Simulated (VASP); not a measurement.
# NbIn2Se3 (P-6m2) in VASP: single point with PBE

Aim: the single point of NbIn2Se3 with PBE.

Program: VASP 6.6.1. These are calculated values, not measurements. Logs are shortened: lines on timing, memory, paths and dates and some standing lists are left out, and cuts for length are marked.

### Step 1. The cell of the first run

The structure is hexagonal, space group P-6m2 (No. 187). Conventional cell: a = 4.585 Å, b = 4.585 Å, c = 9.369 Å, α = 90.00°, β = 90.00°, γ = 120.00°. Within 3.5 Å of Nb (site symmetry -6m2) lie 3 Se at 2.65 Å. Within 3.5 Å of In (site symmetry -6m2) lie 3 In at 2.65 Å and 6 Se at 3.35 Å. Within 3.5 Å of In (site symmetry -6m2) lie 3 In at 2.65 Å and 6 Se at 3.35 Å. Within 3.5 Å of Se (site symmetry -6m2) lie 2 Se at 2.62 Å and 3 Nb at 2.65 Å. Se (site symmetry 3m) has 1 Se at 2.62 Å and 6 In at 3.35 Å within 3.5 Å.

The cell was generated, and may not be a known phase.

### Step 2. Single point, PBE

File INCAR:

```
ALGO     = Normal         # electronic algorithm
EDIFF    = 1E-6           # SCF threshold, eV
ENCUT    = 500            # plane-wave cutoff, eV
GGA      = PE             # functional
GGA_COMPAT= F            
ISIF     = 2              # what is computed and relaxed
ISMEAR   = 0              # smearing method
LASPH    = T              # aspherical terms in the spheres
LCHARG   = T              # write CHGCAR
LELF     = T              # ELF
LREAL    = F              # projectors in reciprocal space
LVHAR    = T            
LWAVE    = F              # write WAVECAR
NBANDS   = 38             # bands
NELM     = 120            # most SCF steps
PREC     = Accurate       # precision mode
SIGMA    = 0.15           # smearing width, eV
```

File KPOINTS:

```
k-points
0
Gamma
  3 3 2
```

File POSCAR:

```
NbIn2Se3
1.0
    4.5851205706      0.0000000000      0.0000000000
   -2.2925602853      3.9708308936      0.0000000000
    0.0000000000      0.0000000000      9.3686409859
Nb In Se
1 2 3
Direct
    0.6666666667      0.3333333333      0.0000000000
    0.6666666667      0.3333333333      0.5000000000
    0.3333333333      0.6666666667      0.5000000000
    0.0000000000      0.0000000000      0.0000000000
    0.0000000000      0.0000000000      0.7198682758
    0.0000000000      0.0000000000      0.2801317242
```

Potentials or basis: VASP PAW PBE potentials, release 64 (Nb_sv, In_d, Se).

Run with:

```sh
cat potpaw_PBE.64/Nb_sv/POTCAR potpaw_PBE.64/In_d/POTCAR potpaw_PBE.64/Se/POTCAR > POTCAR
mpirun -np 1 vasp_std > vasp.out
```

OUTCAR:

```text
EDIFF = 1E-6
   ENCUT = 500
   GGA = PE
   ISIF = 2
   ISMEAR = 0
   LASPH = T
   LREAL = F
   NELM = 120
   PREC = Accurate

 ion  position               nearest neighbor table
   1  0.667  0.333  0.000-   4 2.65   4 2.65   4 2.65
   2  0.667  0.333  0.500-   3 2.65   3 2.65   3 2.65   6 3.35   5 3.35   5 3.35   6 3.35   5 3.35
                             6 3.35
   3  0.333  0.667  0.500-   2 2.65   2 2.65   2 2.65   6 3.35   5 3.35   6 3.35   5 3.35   6 3.35
                             5 3.35
   4  0.000  0.000  0.000-   5 2.62   6 2.62   1 2.65   1 2.65   1 2.65
   5  0.000  0.000  0.720-   4 2.62   3 3.35   2 3.35   2 3.35   3 3.35   2 3.35   3 3.35
   6  0.000  0.000  0.280-   4 2.62   3 3.35   2 3.35   2 3.35   3 3.35   2 3.35   3 3.35

  LATTYP: Found a hexagonal cell.
 ALAT       =     4.5851205706
 C/A-ratio  =     2.0432703659

  Lattice vectors:

 A1 = (   4.5851205706,   0.0000000000,   0.0000000000)
 A2 = (  -2.2925602853,   3.9708308936,   0.0000000000)
 A3 = (   0.0000000000,   0.0000000000,   9.3686409859)

Analysis of symmetry for initial positions (statically):
=====================================================================
 Subroutine PRICEL returns:
 Original cell was already a primitive cell.

 Routine SETGRP: Setting up the symmetry group for a
 hexagonal supercell.

 Subroutine GETGRP returns: Found 12 space group operations
 (whereof 12 operations were pure point group operations)
 out of a pool of 24 trial point group operations.

The static configuration has the point symmetry D_3h.

Analysis of symmetry for dynamics (positions and initial velocities):
=====================================================================
 Subroutine PRICEL returns:
 Original cell was already a primitive cell.

 Routine SETGRP: Setting up the symmetry group for a
 hexagonal supercell.

 Subroutine GETGRP returns: Found 12 space group operations
 (whereof 12 operations were pure point group operations)
 out of a pool of 24 trial point group operations.

The dynamic configuration has the point symmetry D_3h.

 Subroutine INISYM returns: Found 12 space group operations
 (whereof 12 operations are pure point group operations),
 and found     1 'primitive' translations

----------------------------------------------------------------------------------------

                                     Primitive cell

  volume of cell :     170.5724

  direct lattice vectors                    reciprocal lattice vectors
     4.585120571  0.000000000  0.000000000     0.218096773  0.125918231  0.000000000
    -2.292560285  3.970830894  0.000000000     0.000000000  0.251836461  0.000000000
     0.000000000  0.000000000  9.368640986     0.000000000  0.000000000  0.106739067

  length of vectors
     4.585120571  4.585120571  9.368640986     0.251836461  0.251836461  0.106739067

  position of ions in fractional coordinates (direct lattice)
     0.666666667  0.333333333  0.000000000
     0.666666667  0.333333333  0.500000000
     0.333333333  0.666666667  0.500000000
     0.000000000  0.000000000  0.000000000
     0.000000000  0.000000000  0.719868276
     0.000000000  0.000000000  0.280131724

  ion indices of the primitive-cell ions
   primitive index   ion index
                 1           1
                 2           2
                 3           3
                 4           4
                 5           5
                 6           6

----------------------------------------------------------------------------------------

 KPOINTS: k-points

Automatic generation of k-mesh.
 Grid dimensions read from file:
 generate k-points for:    3    3    2

 Generating k-lattice:

  Cartesian coordinates                     Fractional coordinates (reciprocal lattice)
     0.072698924  0.041972744  0.000000000     0.333333333  0.000000000  0.000000000
     0.000000000  0.083945487  0.000000000     0.000000000  0.333333333  0.000000000
     0.000000000  0.000000000  0.053369534     0.000000000  0.000000000  0.500000000

  Length of vectors
     0.083945487  0.083945487  0.053369534

  Shift w.r.t. Gamma in fractional coordinates (k-lattice)
     0.000000000  0.000000000  0.000000000

 Subroutine IBZKPT returns following result:
 ===========================================

 Found      6 irreducible k-points:

 Following reciprocal coordinates:
            Coordinates               Weight
  0.000000  0.000000  0.000000      1.000000
  0.333333 -0.000000  0.000000      6.000000
  0.333333  0.333333  0.000000      2.000000
  0.000000  0.000000  0.500000      1.000000
  0.333333 -0.000000  0.500000      6.000000
  0.333333  0.333333  0.500000      2.000000
   k-points           NKPTS =      6   k-points in BZ     NKDIM =      6   number of bands    NBANDS=     38
   number of dos      NEDOS =    301   number of ions     NIONS =      6
   total plane-waves  NPLWV =  90720
   dimension x,y,z NGX =    36 NGY =   36 NGZ =   70
   dimension x,y,z NGXF=    72 NGYF=   72 NGZF=  140
   ions per type =               1   2   3
   NGX,Y,Z   is equivalent  to a cutoff of  13.05, 13.05, 12.42 a.u.
   NGXF,Y,Z  is equivalent  to a cutoff of  26.11, 26.11, 24.84 a.u.
 SYSTEM =  unknown system
   PREC   = accura    normal or accurate (medium, high low for compatibility)
   ISTART =      0    job   : 0-new  1-cont  2-samecut
   ICHARG =      2    charge: 1-file 2-atom 10-const
   ISPIN  =      1    spin polarized calculation?
   LNONCOLLINEAR =      F non collinear calculations
   LSORBIT =      F    spin-orbit coupling
   LASPH  =      T    aspherical Exc in radial PAW
   ENCUT  =  500.0 eV  36.75 Ry    6.06 a.u.   8.36  8.36 17.08*2*pi/ulx,y,z
   NELM   =    120;   NELMIN=  2; NELMDL= -5     # of ELM steps
   EDIFF  = 0.1E-05   stopping-criterion for ELM
   LREAL  =      F    real-space projection
   EDIFFG = 0.1E-04   stopping-criterion for IOM
   NSW    =      0    number of steps for IOM
   IBRION =     -1    ionic relax: 0-MD 1-quasi-New 2-CG
   NFREE  =      0    steps in history (QN), initial steepest desc. (CG)
   ISIF   =      2    stress and relaxation
   ISYM   =      2    0-nonsym 1-usesym 2-fastsym
   POTIM  = 0.5000    time-step for ionic-motion
   TEBEG  =    0.0;   TEEND  =   0.0 temperature during run
   PSTRESS=    0.0 pullay stress
   NELECT =      57.0000    total number of electrons
   NUPDOWN=      -1.0000    fix difference up-down
   EMIN   =  10.00;   EMAX   =-10.00  energy-range for DOS
   EFERMI =   0.00;   METHOD = LEGACY
   ISMEAR =     0;   SIGMA  =   0.15  broadening in eV -4-tet -1-fermi 0-gaus
   EFERMI_NEDOS =   21; number of points for ismear=-14 and -15
   IALGO  =     38    algorithm
   IMIX   =      4    mixing-type and parameters
     AMIX     =   0.40;   BMIX     =  1.00
     AMIX_MAG =   1.60;   BMIX_MAG =  1.00
  volume/ion in A,a.u.               =      28.43       191.85
  Fermi-wavevector in a.u.,A,eV,Ry     =   1.136048  2.146820 17.559763  1.290606
  Thomas-Fermi vector in A             =   2.272753
   LORBIT       =      0    0 simple, 1 ext, 2 COOP (PROOUT), +10 PAW based schemes
   GGA     = PE    functional components
   LHFCALC =     F    Hartree Fock is set to
   AEXX    =    0.0000 exact exchange contribution
   IVDW    =     0    specifies the selected vdW correction
   LEPSILON=     F    determine dielectric tensor
   LRPA    =     F    only Hartree local field effects (RPA)
 non-spin polarized calculation
 Gauss-broadening in eV      SIGMA  =   0.15
  energy-cutoff  :      500.00
  volume of cell :      170.57
 maximum number of plane-waves:      4378
 NGX is ok and might be reduce to    36

 number of electron      57.0000011 magnetization

 Free energy of the ion-electron system (eV)
  ---------------------------------------------------
  ext. energy  EPLUGINS =         0.00000000
  ---------------------------------------------------
  free energy    TOTEN  =       -22.96186888 eV

  energy without entropy =      -22.85669938  energy(sigma->0) =      -22.90928413

 E-fermi :   4.9037     XC(G=0):  -9.2089

 val. band max:        4.8429725722   @ k =   0.0000   0.0000   0.5000
 cond. band min:       4.9282635026   @ k =   0.0000   0.0000   0.0000
 fundamental gap:      0.0852909304
 Fermi energy:         4.9037152801

 k-point     1 :       0.0000    0.0000    0.0000
  band No.  band energies     occupation
      1     -50.9906      2.00000
      2     -27.0940      2.00000
      3     -27.0940      2.00000
      4     -27.0012      2.00000
      5     -10.5933      2.00000
      6     -10.4835      2.00000
[... 30 lines left out ...]
     37       7.5453      0.00000
     38       9.8879      0.00000

 k-point     2 :       0.3333   -0.0000    0.0000
  band No.  band energies     occupation
      1     -50.9903      2.00000
      2     -27.1080      2.00000
      3     -27.0971      2.00000
      4     -27.0003      2.00000
      5     -10.7757      2.00000
      6     -10.7355      2.00000
[... 30 lines left out ...]
     37       8.0200      0.00000
     38       8.9110      0.00000

 k-point     3 :       0.3333    0.3333    0.0000
  band No.  band energies     occupation
      1     -50.9901      2.00000
      2     -27.1111      2.00000
      3     -27.1025      2.00000
      4     -26.9999      2.00000
      5     -10.9712      2.00000
      6     -10.5946      2.00000
[... 30 lines left out ...]
     37       9.3558      0.00000
     38       9.5217      0.00000

 k-point     4 :       0.0000    0.0000    0.5000
  band No.  band energies     occupation
      1     -50.9906      2.00000
      2     -27.0940      2.00000
      3     -27.0940      2.00000
      4     -27.0012      2.00000
      5     -10.5932      2.00000
      6     -10.4835      2.00000
[... 30 lines left out ...]
     37       7.5677      0.00000
     38       8.3731      0.00000

 k-point     5 :       0.3333   -0.0000    0.5000
  band No.  band energies     occupation
      1     -50.9903      2.00000
      2     -27.1080      2.00000
      3     -27.0971      2.00000
      4     -27.0003      2.00000
      5     -10.7749      2.00000
      6     -10.7355      2.00000
[... 30 lines left out ...]
     37       8.6520      0.00000
     38       8.8142      0.00000

 k-point     6 :       0.3333    0.3333    0.5000
  band No.  band energies     occupation
      1     -50.9901      2.00000
      2     -27.1111      2.00000
      3     -27.1025      2.00000
      4     -26.9999      2.00000
      5     -10.9701      2.00000
      6     -10.5946      2.00000
[... 30 lines left out ...]
     37       8.8781      0.00000
     38       9.9034      0.00000

------------------------ aborting loop because EDIFF is reached ----------------------------------------

  FORCE on cell =-STRESS in cart. coord.  units (eV):
  Direction    XX          YY          ZZ          XY          YZ          ZX
  --------------------------------------------------------------------------------------
  -------------------------------------------------------------------------------------
  Total        0.0305801      0.0305801      0.0356149      0.0000000      0.0000000      0.0000000
  in kB        0.2872371      0.2872371      0.3345292      0.0000000      0.0000000      0.0000000
  external PRESSURE =       0.3030011 kB  Pullay stress =       0.0000000 kB

 VOLUME and BASIS-vectors are now :
 -----------------------------------------------------------------------------
  energy-cutoff  :      500.00
  volume of cell :      170.57
      direct lattice vectors                 reciprocal lattice vectors
     4.585120571  0.000000000  0.000000000     0.218096773  0.125918231  0.000000000
    -2.292560285  3.970830894  0.000000000     0.000000000  0.251836461  0.000000000
     0.000000000  0.000000000  9.368640986     0.000000000  0.000000000  0.106739067

 POSITION                                       TOTAL-FORCE (eV/Angst)
 -----------------------------------------------------------------------------------
      2.29256      1.32361      0.00000        -0.000000     -0.000000      0.000000
      2.29256      1.32361      4.68432        -0.000000      0.000000      0.000000
     -0.00000      2.64722      4.68432         0.000000     -0.000000      0.000000
      0.00000      0.00000      0.00000         0.000000     -0.000000      0.000000
      0.00000      0.00000      6.74419         0.000000     -0.000000      0.025292
      0.00000      0.00000      2.62445         0.000000     -0.000000     -0.025292
 -----------------------------------------------------------------------------------
    total drift:                               -0.000000      0.000000      0.000000

  FREE ENERGIE OF THE ION-ELECTRON SYSTEM (eV)
  ---------------------------------------------------
  free  energy   TOTEN  =       -22.9618688841 eV

  energy  without entropy=      -22.8566993825  energy(sigma->0) =      -22.90928413
```

Wall time 79 s (1 thread of Intel Xeon (Emerald Rapids), shared host); peak memory 0.3 GiB.

Results:

```yaml
Free_energy: -22.9619 eV
Pressure: 0.0 GPa
Largest_force: 0.025 eV/Å
Band_gap_on_the_k_mesh: zero (an odd number of electrons rules out a gap without spin polarisation)
```

Forces in eV/Å, atoms in the order of the input:
```
Nb   0.000  0.000  0.000
In   0.000  0.000  0.000
In   0.000  0.000  0.000
Se   0.000  0.000  0.000
Se   0.000  0.000  0.025
Se   0.000  0.000 -0.025
```

Caveat: the k points lie up to 0.53 Å⁻¹ apart, too coarse for converged energies and pressures of a metal; spin-orbit coupling is left out, which moves the levels of the heavy elements; an odd number of electrons without spin polarisation forces a metal; a magnetic or distorted state may lie lower.

The gap in the log of VASP goes by the Fermi energy; the results here count the filled bands.